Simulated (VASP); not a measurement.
# Pt (P6_3/mmc) in VASP: a series of runs

Pt is run at these levels: r2SCAN; tasks: single point.

Program: VASP 6.6.1. These are calculated values, not measurements. Logs are shortened: lines on timing, memory, paths and dates and some standing lists are left out, and cuts for length are marked.

**1. The cell of the first run**

The structure is hexagonal, space group P6_3/mmc (No. 194). The conventional cell has a = 2.761 Å, b = 2.761 Å, c = 4.912 Å, α = 90.00°, β = 90.00°, γ = 120.00°. Within 3.6 Å of Pt (site symmetry -6m2) lie 12 Pt at 2.76 to 2.93 Å.

This isn't the form of Pt at room conditions, which is fcc.

**2. Single point, r2SCAN (strain +0.000 along x and y, +0.025 along z)**

The input, POSCAR:

```
Pt
1.0
    2.7606656158      0.0000000000      0.0000000000
   -1.3803328079      2.3908065546      0.0000000000
    0.0000000000      0.0000000000      4.9119373500
Pt
2
Direct
    0.6666666667      0.3333333333      0.7500000000
    0.3333333333      0.6666666667      0.2500000000
```

The input, INCAR.step1:

```
ALGO     = Normal         # electronic algorithm
EDIFF    = 1E-5           # SCF threshold, eV
ENCUT    = 630            # plane-wave cutoff, eV
GGA      = PE             # functional
GGA_COMPAT= F            
ISMEAR   = 0              # smearing method
LASPH    = T              # aspherical terms in the spheres
LCHARG   = F              # write CHGCAR
LREAL    = F              # projectors in reciprocal space
LWAVE    = T              # write WAVECAR
NBANDS   = 25             # bands
NELM     = 120            # most SCF steps
PREC     = Accurate       # precision mode
SIGMA    = 0.15           # smearing width, eV
```

The input, INCAR.step2:

```
ALGO     = Normal         # electronic algorithm
EDIFF    = 1E-6           # SCF threshold, eV
ENCUT    = 630            # plane-wave cutoff, eV
GGA_COMPAT= F            
ISIF     = 2              # what is computed and relaxed
ISMEAR   = 0              # smearing method
ISTART   = 1            
LASPH    = T              # aspherical terms in the spheres
LCHARG   = T              # write CHGCAR
LELF     = T              # ELF
LMIXTAU  = T            
LREAL    = F              # projectors in reciprocal space
LVHAR    = T            
LWAVE    = F              # write WAVECAR
METAGGA  = R2SCAN         # meta-GGA
NBANDS   = 25             # bands
NELM     = 120            # most SCF steps
PREC     = Accurate       # precision mode
SIGMA    = 0.15           # smearing width, eV
```

The input, KPOINTS:

```
k-points
0
Gamma
  18 18 10
```

Potentials or basis: VASP PAW PBE potentials, release 64 (Pt_sv_GW).

Started as:

```console
> cat potpaw_PBE.64/Pt_sv_GW/POTCAR > POTCAR
> cp INCAR.step1 INCAR
> mpirun -np 1 vasp_std > vasp.out
> cp INCAR.step2 INCAR
> mpirun -np 1 vasp_std > vasp.out
```

OUTCAR:

```text
EDIFF = 1E-6
   ENCUT = 630
   ISIF = 2
   ISMEAR = 0
   ISTART = 1
   LASPH = T
   LREAL = F
   METAGGA = R2SCAN
   NELM = 120
   PREC = Accurate

 ion  position               nearest neighbor table
   1  0.667  0.333  0.750-   2 2.93   2 2.93   2 2.93   2 2.93   2 2.93   2 2.93
   2  0.333  0.667  0.250-   1 2.93   1 2.93   1 2.93   1 2.93   1 2.93   1 2.93

  LATTYP: Found a hexagonal cell.
 ALAT       =     2.7606656158
 C/A-ratio  =     1.7792583506

  Lattice vectors:

 A1 = (   2.7606656158,   0.0000000000,   0.0000000000)
 A2 = (  -1.3803328079,   2.3908065546,   0.0000000000)
 A3 = (   0.0000000000,   0.0000000000,   4.9119373500)

Analysis of symmetry for initial positions (statically):
=====================================================================
 Subroutine PRICEL returns:
 Original cell was already a primitive cell.

 Routine SETGRP: Setting up the symmetry group for a
 hexagonal supercell.

 Subroutine GETGRP returns: Found 24 space group operations
 (whereof 12 operations were pure point group operations)
 out of a pool of 24 trial point group operations.

The static configuration has the point symmetry D_3d.
 The point group associated with its full space group is D_6h.

Analysis of symmetry for dynamics (positions and initial velocities):
=====================================================================
 Subroutine PRICEL returns:
 Original cell was already a primitive cell.

 Routine SETGRP: Setting up the symmetry group for a
 hexagonal supercell.

 Subroutine GETGRP returns: Found 24 space group operations
 (whereof 12 operations were pure point group operations)
 out of a pool of 24 trial point group operations.

The dynamic configuration has the point symmetry D_3d.
 The point group associated with its full space group is D_6h.

 Subroutine INISYM returns: Found 24 space group operations
 (whereof 12 operations are pure point group operations),
 and found     1 'primitive' translations

----------------------------------------------------------------------------------------

                                     Primitive cell

  volume of cell :      32.4199

  direct lattice vectors                    reciprocal lattice vectors
     2.760665616  0.000000000  0.000000000     0.362231483  0.209134444  0.000000000
    -1.380332808  2.390806555  0.000000000     0.000000000  0.418268888  0.000000000
     0.000000000  0.000000000  4.911937350     0.000000000  0.000000000  0.203585659
[... 81 lines left out ...]
   LASPH  =      T    aspherical Exc in radial PAW
   ENCUT  =  630.0 eV  46.30 Ry    6.80 a.u.   5.65  5.65 10.05*2*pi/ulx,y,z
   NELM   =    120;   NELMIN=  2; NELMDL=  0     # of ELM steps
   EDIFF  = 0.1E-05   stopping-criterion for ELM
   LREAL  =      F    real-space projection
   EDIFFG = 0.1E-04   stopping-criterion for IOM
   NSW    =      0    number of steps for IOM
   IBRION =     -1    ionic relax: 0-MD 1-quasi-New 2-CG
   NFREE  =      0    steps in history (QN), initial steepest desc. (CG)
   ISIF   =      2    stress and relaxation
   ISYM   =      2    0-nonsym 1-usesym 2-fastsym
   POTIM  = 0.5000    time-step for ionic-motion
   TEBEG  =    0.0;   TEEND  =   0.0 temperature during run
   PSTRESS=    0.0 pullay stress
   NELECT =      36.0000    total number of electrons
   NUPDOWN=      -1.0000    fix difference up-down
   EMIN   =  10.00;   EMAX   =-10.00  energy-range for DOS
   EFERMI =   0.00;   METHOD = LEGACY
   ISMEAR =     0;   SIGMA  =   0.15  broadening in eV -4-tet -1-fermi 0-gaus
   EFERMI_NEDOS =   21; number of points for ismear=-14 and -15
   IALGO  =     38    algorithm
   IMIX   =      4    mixing-type and parameters
     AMIX     =   0.40;   BMIX     =  1.00
     AMIX_MAG =   1.60;   BMIX_MAG =  1.00
  volume/ion in A,a.u.               =      16.21       109.39
  Fermi-wavevector in a.u.,A,eV,Ry     =   1.695269  3.203594 39.102291  2.873937
  Thomas-Fermi vector in A             =   2.776344
   LORBIT       =      0    0 simple, 1 ext, 2 COOP (PROOUT), +10 PAW based schemes
   METAGGA = R2SCAN    functional components
   LHFCALC =     F    Hartree Fock is set to
   AEXX    =    0.0000 exact exchange contribution
   IVDW    =     0    specifies the selected vdW correction
   LEPSILON=     F    determine dielectric tensor
   LRPA    =     F    only Hartree local field effects (RPA)
 non-spin polarized calculation
 Gauss-broadening in eV      SIGMA  =   0.15
  energy-cutoff  :      630.00
  volume of cell :       32.42
 maximum number of plane-waves:      1184
 NGX is ok and might be reduce to    24

 number of electron      36.0000000 magnetization

 Free energy of the ion-electron system (eV)
  ---------------------------------------------------
  ext. energy  EPLUGINS =         0.00000000
  ---------------------------------------------------
  free energy    TOTEN  =      -102.66515655 eV

  energy without entropy =     -102.62985923  energy(sigma->0) =     -102.64750789

 E-fermi :   9.1651     XC(G=0): -14.7086

 val. band max:        9.1639473516   @ k =   0.2778   0.1667   0.5000
 cond. band min:       9.1663730721   @ k =   0.3889   0.0000   0.5000
 fundamental gap:      0.0024257205
 Fermi energy:         9.1650883347

 k-point     1 :       0.0000    0.0000    0.0000
  band No.  band energies     occupation
      1     -91.2066      2.00000
      2     -91.1912      2.00000
      3     -44.8176      2.00000
      4     -44.6656      2.00000
      5     -44.6656      2.00000
      6     -44.6324      2.00000
[... 661 lines left out ...]
     24      22.0037      0.00000
     25      23.6150      0.00000

 [... further k-points ...]

------------------------ aborting loop because EDIFF is reached ----------------------------------------

  FORCE on cell =-STRESS in cart. coord.  units (eV):
  Direction    XX          YY          ZZ          XY          YZ          ZX
  --------------------------------------------------------------------------------------
  -------------------------------------------------------------------------------------
  Total       -2.2504214     -2.2504214     -2.5860334     -0.0000000      0.0000000      0.0000000
  in kB     -111.2149989   -111.2149989   -127.8008210     -0.0000000      0.0000000      0.0000000
  external PRESSURE =    -116.7436063 kB  Pullay stress =       0.0000000 kB

 VOLUME and BASIS-vectors are now :
 -----------------------------------------------------------------------------
  energy-cutoff  :      630.00
  volume of cell :       32.42
      direct lattice vectors                 reciprocal lattice vectors
     2.760665616  0.000000000  0.000000000     0.362231483  0.209134444  0.000000000
    -1.380332808  2.390806555  0.000000000     0.000000000  0.418268888  0.000000000
     0.000000000  0.000000000  4.911937350     0.000000000  0.000000000  0.203585659

 POSITION                                       TOTAL-FORCE (eV/Angst)
 -----------------------------------------------------------------------------------
      1.38033      0.79694      3.68395        -0.000000     -0.000000      0.000000
     -0.00000      1.59387      1.22798         0.000000      0.000000      0.000000
 -----------------------------------------------------------------------------------
    total drift:                               -0.000000      0.000000     -0.000000

  FREE ENERGIE OF THE ION-ELECTRON SYSTEM (eV)
  ---------------------------------------------------
  free  energy   TOTEN  =      -102.6651565527 eV

  energy  without entropy=     -102.6298592317  energy(sigma->0) =     -102.64750789
```

OUTCAR.step1:

```text
EDIFF = 1E-5
   ENCUT = 630
   GGA = PE
   ISMEAR = 0
   LASPH = T
[... 896 lines left out ...]
 -----------------------------------------------------------------------------------
      1.38033      0.79694      3.68395         0.000000     -0.000000      0.000000
     -0.00000      1.59387      1.22798        -0.000000      0.000000      0.000000
 -----------------------------------------------------------------------------------
    total drift:                               -0.000000      0.000000     -0.000000

  FREE ENERGIE OF THE ION-ELECTRON SYSTEM (eV)
  ---------------------------------------------------
  free  energy   TOTEN  =       -12.0265212855 eV

  energy  without entropy=      -11.9868521790  energy(sigma->0) =      -12.00668673
```

Run time: 12 min. Hardware: 1 thread of Intel Xeon Platinum 8259CL at 2.50GHz (Skylake/Cascade Lake), shared host; peak memory 0.33 GiB.

Results:

```
Free energy            : -102.6652 eV
Pressure               : -11.7 GPa
Band gap on the k mesh : zero (bands 18 and 19 overlap by 1.38 eV)
```

Stress tensor (GPa, compression positive):
```
-11.12   0.00   0.00
  0.00 -11.12   0.00
  0.00   0.00 -12.78
```

Levels at points of the mesh, in eV from the Fermi level:
| k point | band 14 | band 15 | band 16 | band 17 | band 18 | band 19 | band 20 | band 21 | band 22 | band 23 |
| --- | --- | --- | --- | --- | --- | --- | --- | --- | --- | --- |
| (0.00, 0.00, 0.00) | -3.08 | -3.08 | -1.67 | -1.67 | -0.52 | -0.25 | -0.25 | 4.46 | 16.06 | 16.15 |
| (0.50, 0.00, 0.00) | -2.90 | -2.31 | -0.13 | 0.41 | 0.58 | 2.46 | 3.99 | 7.53 | 9.04 | 9.77 |
| (0.00, 0.00, 0.50) | -3.37 | -3.37 | -3.37 | -0.79 | -0.79 | -0.79 | -0.79 | 11.84 | 11.84 | 16.48 |
| (0.50, 0.00, 0.50) | -1.74 | -0.75 | -0.75 | 0.51 | 0.51 | 1.92 | 1.92 | 6.77 | 6.77 | 14.46 |

Caveat: the cell differs from its parent crystal (strain +0.000 along x and y, +0.025 along z); the cell stands under tension; the PAW data sets were made with another functional, which shifts forces and pressure a little; spin-orbit coupling is left out, which moves the levels of the heavy elements.

(Continued in part 2 of 2.)
